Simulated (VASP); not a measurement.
Here is a VASP 6.6.1 calculation.

The input INCAR:

```
ALGO = Normal ; EDIFF = 1E-6
ENCUT = 500 ; GGA = PE
GGA_COMPAT = F ; ISIF = 2
ISMEAR = -1 ; LASPH = T
LCHARG = T ; LELF = T
LREAL = F ; LVHAR = T
LWAVE = F ; NBANDS = 16
NELM = 120 ; PREC = Accurate
SIGMA = 0.1
```

The input KPOINTS:

```
k-points
0
Gamma
  6 6 6
```

File POSCAR:

```
GaSb
1.0
   -1.5559010000      2.6750030000      2.8933130000
    1.5559010000     -2.6750030000      2.8933130000
    1.5559010000      2.6750030000     -2.8933130000
Ga Sb
1 1
Direct
    0.0000000000      0.0000000000      0.0000000000
    0.5000000000      0.5000000000      0.0000000000
```

Potentials or basis: VASP PAW PBE potentials, release 64 (Ga_d, Sb).

Command:

```bash
$ cat potpaw_PBE.64/Ga_d/POTCAR potpaw_PBE.64/Sb/POTCAR > POTCAR
$ mpirun -np 1 vasp_std > vasp.out
```

Q: Predict the band gap on the k mesh.

A: Zero (bands 9 and 10 overlap by 4.40 eV).

Q: What does it give for the pressure?

A: 0.1 GPa.

Stress tensor (GPa, compression positive):
```
-1.73  0.00  0.00
 0.00  0.17  0.00
 0.00  0.00  1.97
```

Caveat: the k points lie up to 0.38 Å⁻¹ apart, too coarse for converged energies and pressures of a metal; spin-orbit coupling is left out, which moves the levels of the heavy elements.

The PBE single point behind this (2 atoms in its input) took 29 s (wall time) on one MPI rank of Intel Xeon Platinum 8259CL (Skylake/Cascade Lake). The host was shared with other jobs.
